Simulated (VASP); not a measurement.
Wanted: the native input for a VASP 6.6.1 run.

- Task: single point
- Functional: r2SCAN
- Potentials or basis: VASP PAW PBE potentials, release 64 (C)
- Cutoff: 660 eV
- k mesh: 8 × 8 × 8
- Occupations: gaussian, width 0.05 eV
- Spin: no spin polarisation
- Dipole correction: no
- Further INCAR settings: ALGO = Normal; EDIFF = 1e-06; NBANDS = 26

Crystal: C.

```xyz
8
Lattice="-0.0437 -4.2306 0.0264 -2.2810 -2.1184 -3.1153 2.5560 -2.0680 -3.3350" Properties=species:S:1:pos:R:3 pbc="T T T"
C     0.5085   -5.3174   -3.4851
C     0.0133   -3.6350    0.2209
C    -1.0885   -3.7724   -3.0301
C     0.9956   -3.4278   -3.7287
C    -0.0788   -2.7766   -3.7436
C    -0.3665   -0.7855    0.0215
C    -0.6826   -4.6341   -3.1302
C     1.3492   -5.1328   -2.3702
```

This cell differs from its parent crystal: atoms moved at random and the cell strained at random.

One way to write it, as run:

POSCAR

```
C
1.0
   -0.0436874024     -4.2306055195      0.0264120414
   -2.2810077988     -2.1184098211     -3.1153246135
    2.5559809429     -2.0679624033     -3.3350416297
C
8
Direct
    0.7230024479      0.4595816352      0.6214233445
    0.8900522038     -0.0435773465     -0.0184679146
    0.4138261360      0.7284951762      0.2313427241
    0.2452433759      0.3976092461      0.7485515760
    0.0794624454      0.6310254692      0.5336685404
    0.1848326118      0.0740457138     -0.0741369981
    0.6052676058      0.6570284774      0.3296207766
    0.8583131734      0.0957916286      0.6279979509
```

INCAR.step1

```
SYSTEM = C
PREC     = Accurate       ! precision mode
ENCUT    = 660            ! plane-wave cutoff, eV
ISMEAR   = 0              ! smearing method
SIGMA    = 0.05           ! smearing width, eV
LREAL    = .False.        ! projectors in reciprocal space
LASPH    = .True.         ! aspherical terms in the spheres
NELM     = 120            ! most SCF steps
NBANDS   = 26             ! bands
GGA      = PE             ! functional
ALGO     = Normal         ! electronic algorithm
EDIFF    = 1E-5           ! SCF threshold, eV
LWAVE    = .True.         ! write WAVECAR
LCHARG   = .False.        ! write CHGCAR
GGA_COMPAT= .False.
```

INCAR.step2

```
SYSTEM = C
PREC     = Accurate       ! precision mode
ENCUT    = 660            ! plane-wave cutoff, eV
EDIFF    = 1E-6           ! SCF threshold, eV
ISMEAR   = 0              ! smearing method
SIGMA    = 0.05           ! smearing width, eV
LREAL    = .False.        ! projectors in reciprocal space
LASPH    = .True.         ! aspherical terms in the spheres
NELM     = 120            ! most SCF steps
ALGO     = Normal         ! electronic algorithm
ISIF     = 2              ! what is computed and relaxed
LWAVE    = .False.        ! write WAVECAR
LCHARG   = .True.         ! write CHGCAR
METAGGA  = R2SCAN         ! meta-GGA
LMIXTAU  = .True.       
LELF     = .True.         ! ELF
LVHAR    = .True.       
NBANDS   = 26             ! bands
ISTART   = 1            
GGA_COMPAT= .False.
```

KPOINTS

```
Automatic mesh
0
Gamma
  8 8 8
  0 0 0
```

Potentials or basis: VASP PAW PBE potentials, release 64 (C).

Command:

```console
$ cat potpaw_PBE.64/C/POTCAR > POTCAR
$ cp INCAR.step1 INCAR
$ mpirun -np 1 vasp_std > vasp.out
$ cp INCAR.step2 INCAR
$ mpirun -np 1 vasp_std > vasp.out
```

It gave:

The pressure is 54.8 GPa. The largest force is 68.363 eV/Å and the band gap on the k mesh is zero (bands 16 and 17 overlap by 0.44 eV).

Caveat: the cell differs from its parent crystal (atoms moved at random and the cell strained at random); atoms lie so close that the PAW spheres overlap strongly, which falsifies energies and pressures; the stress differs along the axes, from -4 to 125 GPa; the PAW data sets were made with another functional, which shifts forces and pressure a little.

Wall time 18 min on 1 thread of AMD EPYC 9R45 96-Core Processor (Zen 5), on a shared host, peak memory 0.5 GiB.
